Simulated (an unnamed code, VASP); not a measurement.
## NiCl: VASP beside the unnamed code

```
Ni Cl
1.0
     3.31054    0.00000    0.00000
     0.00000    3.31054    0.00000
     0.00000    0.00000    3.31054
Ni Cl
1 1
Direct
  0.50000 0.50000 0.50000
  0.00000 0.00000 0.00000
```

Alike in both runs: task relaxation of cell and atoms; functional r2SCAN; k mesh 5 × 5 × 5; no spin polarisation.

|  | VASP | unnamed code |
| --- | --- | --- |
| version | VASP 6.6.1 | unnamed code |
| potentials or method | VASP PAW PBE potentials, release 64 (Ni, Cl) | PAW plane waves |
| plane-wave cutoff (eV) | 660 | 500 |
| occupations | fermi-dirac, width 0.1 eV | fermi-dirac |
| valence electrons in the cell | 17 | 25 |

```csv
,VASP,unnamed code,unnamed code less VASP
"gap on the k mesh at the Fermi level, each at its own relaxed structure (eV)",none,none,-
relaxed volume (Å³/atom),14.32,14.32,0.000
relaxed length of the cell vector where the two differ most in proportion (Å),3.060,3.060,0.0000
```

VASP's potentials were made for PBE, not for r2SCAN. A gap of «none» marks a metal or a gap that the smearing closes. VASP's potentials hold 17 valence electrons a cell and the unnamed code's 25, so a difference there can come from the potentials and not from the codes.

The k mesh is coarse, so the values compare programs but aren't converged. Noted on VASP's run: the volume moved by over 15 %.

Cost of the runs:

|  | VASP | unnamed code |
| --- | --- | --- |
| wall time | not given | 15 s |
| run on | 1 core | 1 thread |
| processor | Intel Xeon 8259CL | Arm Neoverse V1 |
| launch command | `mpirun -np 1 vasp_std > vasp.out` | `dft run input.yaml --threads 1 --pin off --max-ram 2560MiB --backend cpu --events-out ev --progress --plain --runs-dir out` |

Each run was timed once on a shared host, so it is rough. The unnamed code's time covers its whole relaxation, of 8 steps. The unnamed code was a development build.
